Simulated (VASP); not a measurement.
# GaP (F-43m) in VASP: notebook

The runs below take GaP through single point, with LDA.

Program: VASP 6.6.1. These are calculated values, not measurements. Logs are shortened: lines on timing, memory, paths and dates and some standing lists are left out, and cuts for length are marked.

**1. The cell of the first run**

The structure is cubic, space group F-43m (No. 216). The conventional cell has a = 5.450 Å, b = 5.450 Å, c = 5.450 Å, α = 90.00°, β = 90.00°, γ = 90.00°. Within 3.1 Å of Ga (site symmetry -43m) lie 4 P at 2.36 Å. P (site symmetry -43m) has 4 Ga at 2.36 Å within 3.1 Å.

**2. Single point, LDA (20.23 Å³/atom)**

INCAR

```
PREC     = Accurate       # precision mode
ENCUT    = 500            # plane-wave cutoff, eV
EDIFF    = 1E-6           # SCF threshold, eV
ISMEAR   = 0              # smearing method
SIGMA    = 0.01           # smearing width, eV
LREAL    = F              # projectors in reciprocal space
LASPH    = T              # aspherical terms in the spheres
NELM     = 120            # most SCF steps
ALGO     = Normal         # electronic algorithm
ISIF     = 2              # what is computed and relaxed
LWAVE    = F              # write WAVECAR
LCHARG   = F              # write CHGCAR
GGA      = CA             # functional
NBANDS   = 16             # bands
GGA_COMPAT= F
```

KPOINTS

```
regular mesh
0
Gamma
  10 10 10
```

POSCAR

```
GaP
1.0
    0.0000000000      2.7250000000      2.7250000000
    2.7250000000      0.0000000000      2.7250000000
    2.7250000000      2.7250000000      0.0000000000
Ga P
1 1
Direct
    0.0000000000      0.0000000000      0.0000000000
    0.2500000000      0.2500000000      0.2500000000
```

Potentials or basis: VASP PAW LDA potentials, release 64 (Ga_d, P).

Started as:

```sh
cat potpaw_LDA.64/Ga_d/POTCAR potpaw_LDA.64/P/POTCAR > POTCAR
mpirun -np 1 vasp_std > vasp.out
```

OUTCAR:

```text
PREC = Accurate
   ENCUT = 500
   EDIFF = 1E-6
   ISMEAR = 0
   LREAL = F
   LASPH = T
   NELM = 120
   ISIF = 2
   GGA = CA

 ion  position               nearest neighbor table
   1  0.000  0.000  0.000-   2 2.36   2 2.36   2 2.36   2 2.36
   2  0.250  0.250  0.250-   1 2.36   1 2.36   1 2.36   1 2.36

  LATTYP: Found a face centered cubic cell.
 ALAT       =     5.4500000000

  Lattice vectors:

 A1 = (   0.0000000000,   2.7250000000,   2.7250000000)
 A2 = (   2.7250000000,   0.0000000000,   2.7250000000)
 A3 = (   2.7250000000,   2.7250000000,   0.0000000000)

Analysis of symmetry for initial positions (statically):
=====================================================================
 Subroutine PRICEL returns:
 Original cell was already a primitive cell.

 Routine SETGRP: Setting up the symmetry group for a
 face centered cubic supercell.

 Subroutine GETGRP returns: Found 24 space group operations
 (whereof 24 operations were pure point group operations)
 out of a pool of 48 trial point group operations.

The static configuration has the point symmetry T_d .

Analysis of symmetry for dynamics (positions and initial velocities):
=====================================================================
 Subroutine PRICEL returns:
 Original cell was already a primitive cell.

 Routine SETGRP: Setting up the symmetry group for a
 face centered cubic supercell.

 Subroutine GETGRP returns: Found 24 space group operations
 (whereof 24 operations were pure point group operations)
 out of a pool of 48 trial point group operations.

The dynamic configuration has the point symmetry T_d .

 Subroutine INISYM returns: Found 24 space group operations
 (whereof 24 operations are pure point group operations),
 and found     1 'primitive' translations

----------------------------------------------------------------------------------------

                                     Primitive cell

  volume of cell :      40.4697

  direct lattice vectors                    reciprocal lattice vectors
     0.000000000  2.725000000  2.725000000    -0.183486239  0.183486239  0.183486239
     2.725000000  0.000000000  2.725000000     0.183486239 -0.183486239  0.183486239
     2.725000000  2.725000000  0.000000000     0.183486239  0.183486239 -0.183486239

  length of vectors
     3.853731957  3.853731957  3.853731957     0.317807488  0.317807488  0.317807488

  position of ions in fractional coordinates (direct lattice)
     0.000000000  0.000000000  0.000000000
     0.250000000  0.250000000  0.250000000

[... 76 lines left out ...]
   EDIFF  = 0.1E-05   stopping-criterion for ELM
   LREAL  =      F    real-space projection
   EDIFFG = 0.1E-04   stopping-criterion for IOM
   NSW    =      0    number of steps for IOM
   IBRION =     -1    ionic relax: 0-MD 1-quasi-New 2-CG
   NFREE  =      0    steps in history (QN), initial steepest desc. (CG)
   ISIF   =      2    stress and relaxation
   ISYM   =      2    0-nonsym 1-usesym 2-fastsym
   POTIM  = 0.5000    time-step for ionic-motion
   TEBEG  =    0.0;   TEEND  =   0.0 temperature during run
   PSTRESS=    0.0 pullay stress
   NELECT =      18.0000    total number of electrons
   NUPDOWN=      -1.0000    fix difference up-down
   EMIN   =  10.00;   EMAX   =-10.00  energy-range for DOS
   EFERMI =   0.00;   METHOD = LEGACY
   ISMEAR =     0;   SIGMA  =   0.01  broadening in eV -4-tet -1-fermi 0-gaus
   EFERMI_NEDOS =   21; number of points for ismear=-14 and -15
   IALGO  =     38    algorithm
   IMIX   =      4    mixing-type and parameters
     AMIX     =   0.40;   BMIX     =  1.00
     AMIX_MAG =   1.60;   BMIX_MAG =  1.00
  volume/ion in A,a.u.               =      20.23       136.55
  Fermi-wavevector in a.u.,A,eV,Ry     =   1.249652  2.361500 21.247275  1.561631
  Thomas-Fermi vector in A             =   2.383683
   LORBIT       =      0    0 simple, 1 ext, 2 COOP (PROOUT), +10 PAW based schemes
   GGA     = CA    functional components
   LHFCALC =     F    Hartree Fock is set to
   AEXX    =    0.0000 exact exchange contribution
   IVDW    =     0    specifies the selected vdW correction
   LEPSILON=     F    determine dielectric tensor
   LRPA    =     F    only Hartree local field effects (RPA)
 non-spin polarized calculation
 Gauss-broadening in eV      SIGMA  =   0.01
  energy-cutoff  :      500.00
  volume of cell :       40.47
 maximum number of plane-waves:      1037
   NGX = 13   NGY = 13   NGZ = 13

 number of electron      18.0000016 magnetization

 Free energy of the ion-electron system (eV)
  ---------------------------------------------------
  ext. energy  EPLUGINS =         0.00000000
  ---------------------------------------------------
  free energy    TOTEN  =       -10.44269431 eV

  energy without entropy =      -10.44269431  energy(sigma->0) =      -10.44269431

 E-fermi :   4.6388     XC(G=0): -10.1657

 val. band max:        4.5064760706   @ k =   0.0000   0.0000   0.0000
 cond. band min:       5.9609677331   @ k =   0.4000   0.4000   0.0000
 fundamental gap:      1.4544916625
 Fermi energy:         4.6388390731

 k-point     1 :       0.0000    0.0000    0.0000
  band No.  band energies     occupation
      1     -10.1973      2.00000
      2     -10.1973      2.00000
      3     -10.1973      2.00000
      4     -10.0991      2.00000
      5     -10.0991      2.00000
      6      -8.0048      2.00000
[... 433 lines left out ...]
      3     -10.1482      2.00000
      4     -10.1235      2.00000
      5     -10.0828      2.00000
      6      -6.0136      2.00000
[... 8 lines left out ...]
     15      16.3007      0.00000
     16      18.0962      0.00000

 [... further k-points ...]

------------------------ aborting loop because EDIFF is reached ----------------------------------------

  FORCE on cell =-STRESS in cart. coord.  units (eV):
  Direction    XX          YY          ZZ          XY          YZ          ZX
  --------------------------------------------------------------------------------------
  -------------------------------------------------------------------------------------
  Total       -0.6715995     -0.6715995     -0.6715995     -0.0000000     -0.0000000     -0.0000000
  in kB      -26.5883539    -26.5883539    -26.5883539     -0.0000000     -0.0000000     -0.0000000
  external PRESSURE =     -26.5883539 kB  Pullay stress =       0.0000000 kB

 VOLUME and BASIS-vectors are now :
 -----------------------------------------------------------------------------
  energy-cutoff  :      500.00
  volume of cell :       40.47
      direct lattice vectors                 reciprocal lattice vectors
     0.000000000  2.725000000  2.725000000    -0.183486239  0.183486239  0.183486239
     2.725000000  0.000000000  2.725000000     0.183486239 -0.183486239  0.183486239
     2.725000000  2.725000000  0.000000000     0.183486239  0.183486239 -0.183486239

 POSITION                                       TOTAL-FORCE (eV/Angst)
 -----------------------------------------------------------------------------------
      0.00000      0.00000      0.00000         0.000000      0.000000     -0.000000
      1.36250      1.36250      1.36250        -0.000000     -0.000000      0.000000
 -----------------------------------------------------------------------------------
    total drift:                                0.000001      0.000001      0.000000

  FREE ENERGIE OF THE ION-ELECTRON SYSTEM (eV)
  ---------------------------------------------------
  free  energy   TOTEN  =       -10.4426943091 eV

  energy  without entropy=      -10.4426943091  energy(sigma->0) =      -10.44269431
```

stdout:

```text
POSCAR found type information on POSCAR GaP
 POSCAR found :  2 types and       2 ions
 scaLAPACK will be used
 LDA part: xc-table for (Slater(with rela. corr.)+CA(PZ))
 , standard interpolation
 POSCAR, INCAR and KPOINTS ok, starting setup
 FFT: planning ... GRIDC
 FFT: planning ... GRID_SOFT
 FFT: planning ... GRID
 WAVECAR not read
 entering main loop
```

Wall time 26 s (1 thread of Intel Xeon (Emerald Rapids), shared host); peak memory 0.15 GiB.

Results:

```
Free energy            : -10.4427 eV
Pressure               : -2.7 GPa
Band gap on the k mesh : 1.45 eV (least direct gap 1.64 eV)
```

A k mesh can miss the band edges.

**3. Single point, LDA (17.81 Å³/atom)**

This run uses another cell than the first one, of 17.81 Å³/atom.

INCAR

```
SYSTEM = GaP
PREC = Accurate
ENCUT = 500
EDIFF = 1E-6
ISMEAR = 0
SIGMA = 0.01
LREAL = .FALSE.
LASPH = .TRUE.
NELM = 120
ALGO = Normal
ISIF = 2
LWAVE = .FALSE.
LCHARG = .FALSE.
GGA = CA
NBANDS = 16
GGA_COMPAT = .FALSE.
```

KPOINTS

```
Automatic mesh
0
G
  10 10 10
  0 0 0
```

POSCAR

```
GaP
1.0
    0.0000000000      2.6113238221      2.6113238221
    2.6113238221      0.0000000000      2.6113238221
    2.6113238221      2.6113238221      0.0000000000
Ga P
1 1
Direct
    0.0000000000      0.0000000000      0.0000000000
    0.2500000000      0.2500000000      0.2500000000
```

Potentials or basis: VASP PAW LDA potentials, release 64 (Ga_d, P).

Started as:

```sh
cat potpaw_LDA.64/Ga_d/POTCAR potpaw_LDA.64/P/POTCAR > POTCAR
mpirun -np 1 vasp_std > vasp.out
```

Wall time 14 s (1 thread of Intel Xeon (Emerald Rapids), shared host); peak memory 0.15 GiB.

Results (log left out):

```
Free energy            : -10.3415 eV
Pressure               : 10.7 GPa
Band gap on the k mesh : 1.21 eV (least direct gap 2.72 eV)
```

Levels at points of the mesh, in eV from the valence-band top:
```
           k point  band 7  band 8  band 9  band 10  band 11  band 12
(0.00, 0.00, 0.00)    0.00    0.00    0.00     2.72     3.73     3.73
(0.50, 0.00, 0.00)   -7.51   -1.33   -1.33     1.91     4.57     4.57
(0.50, 0.50, 0.00)   -7.49   -3.19   -3.19     1.21     1.52    11.42
```

Caveat: the cell stands under pressure. A k mesh can miss the band edges.
